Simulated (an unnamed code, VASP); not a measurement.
**One calculation of Mg27O26, two programs**

```xyz
53
Lattice="0.0000 6.3255 6.3255 6.3255 0.0000 6.3255 6.3255 6.3255 0.0000" Properties=species:S:1:pos:R:3 pbc="T T T"
Mg    0.0013    0.0032   -0.0019
Mg    2.1091    2.1112   -0.0092
Mg    4.2171    4.2191   -0.0022
Mg    2.1095   -0.0027    2.1060
Mg    4.2228    2.1115    2.1058
Mg    6.3270    4.2189    2.1059
Mg    4.2172    0.0033    4.2140
Mg    6.3268    2.1113    4.2135
Mg    8.4346    4.2189    4.2134
Mg   -0.0045    2.1111    2.1060
Mg    2.1091    4.2250    2.1059
Mg    4.2167    6.3290    2.1059
Mg    2.1094    2.1112    4.2205
Mg    4.2172    4.2191    4.2139
Mg    6.3269    6.3288    4.2139
Mg    4.2170    2.1112    6.3240
Mg    6.3266    4.2193    6.3235
Mg    8.4347    6.3290    6.3238
Mg    0.0013    4.2191    4.2139
Mg    2.1090    6.3289    4.2133
Mg    4.2170    8.4365    4.2133
Mg    2.1093    4.2190    6.3239
Mg    4.2171    6.3289    6.3232
Mg    6.3270    8.4368    6.3237
Mg    4.2168    4.2188    8.4315
Mg    6.3267    6.3291    8.4315
Mg    8.4346    8.4367    8.4315
O     4.2216    4.2237    2.1060
O     6.3222    6.3243    2.1059
O     4.2214    2.1113    4.2186
O     6.3266    4.2193    4.2140
O     8.4345    6.3245    4.2187
O     6.3221    2.1113    6.3186
O     8.4345    4.2237    6.3189
O    10.5427    6.3286    6.3235
O     2.1090    4.2236    4.2185
O     4.2171    6.3286    4.2138
O     6.3221    8.4368    4.2185
O     4.2169    4.2194    6.3233
O     6.3265    6.3288    6.3234
O     8.4346    8.4367    6.3240
O     6.3219    4.2238    8.4315
O     8.4345    6.3291    8.4314
O    10.5423    8.4367    8.4314
O     2.1089    6.3245    6.3186
O     4.2215    8.4369    6.3186
O     6.3265   10.5448    6.3233
O     4.2213    6.3243    8.4312
O     6.3269    8.4368    8.4315
O     8.4345   10.5444    8.4314
O     6.3264    6.3287   10.5394
O     8.4346    8.4367   10.5387
O    10.5425   10.5449   10.5393
```

Alike in both runs: functional PBE; k mesh 2 × 2 × 2; occupations gaussian, width 0.05 eV; collinear spin.

The unnamed code relaxed the structure, and its values are those at the end. VASP's run is a single point on that final structure, the one shown.

|  | VASP | unnamed code |
| --- | --- | --- |
| version | VASP 6.6.1 | unnamed code |
| potentials or method | VASP PAW PBE potentials, release 64 (Mg, O) | scalar-relativistic, plane waves, PAW |
| plane-wave cutoff (eV) | 520 | 420 |
| valence electrons in the cell | 210 | 426 |

```csv
,VASP,unnamed code,unnamed code less VASP
rms of the force components (eV/Å),0.005,0.003,-0.0021
net moment per atom (μB),0.00,0.00,0.000
```

VASP's potentials hold 210 valence electrons a cell and the unnamed code's 426, so a difference there can come from the potentials and not from the codes. The unnamed code's warnings: seeded moment not kept.

The k mesh is coarse, so the values compare programs but aren't converged.

Run times:

- unnamed code: 233 s of wall time on 4 threads of an Arm Neoverse N1, started by `dft run input.yaml --threads 4 --pin off --max-ram 10240MiB --backend cpu --events-out ev --progress --plain --runs-dir out`.

Each run was timed once on a host shared with other jobs, which can slow it. The unnamed code's time covers its whole relaxation, of 4 steps. The unnamed code was a development build.
